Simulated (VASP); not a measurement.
A run of VASP 6.6.1 is set up as follows.

Contents of INCAR:

```
SYSTEM = Al2O3
  ALGO = Normal
  EDIFF = 1E-6
  ENCUT = 600
  GGA = CA
  GGA_COMPAT = .False.
  ISIF = 2
  ISMEAR = 0
  LASPH = .True.
  LCHARG = .False.
  LREAL = .False.
  LWAVE = .False.
  NBANDS = 20
  NELM = 120
  PREC = Accurate
  SIGMA = 0.01
```

File KPOINTS:

```
k-points
0
Gamma
  5 5 5
  0 0 0
```

POSCAR

```
Al2O3
1.0
    1.5008430000      0.8665120000      5.7667140000
   -1.5008430000      0.8665120000      5.7667140000
    0.0000000000     -1.7330250000      5.7667140000
Al O
2 3
Direct
    0.8070610000      0.8070610000      0.8070610000
    0.3067400000      0.3067400000      0.3067400000
    0.9718270000      0.9718270000      0.9718270000
    0.4178760000      0.4178760000      0.4178760000
    0.1934950000      0.1934950000      0.1934950000
```

Potentials or basis: VASP PAW LDA potentials, release 64 (Al, O).

Command:

```sh
$ cat potpaw_LDA.64/Al/POTCAR potpaw_LDA.64/O/POTCAR > POTCAR
$ mpirun -np 1 vasp_std > vasp.out
```

(1) Estimate the pressure.

(2) What does it give for the largest force?

(3) Estimate the band gap on the k mesh.

## Answers

(1) -3.4 GPa.

(2) 0.020 eV/Å.

(3) 4.22 eV.

Caveat: the k points lie up to 0.49 Å⁻¹ apart.

Run time: the LDA single point behind this (5 atoms in its input) took 45 s of wall time on one MPI rank of Intel Xeon (Emerald Rapids). The host was shared with other jobs, which can slow a run.
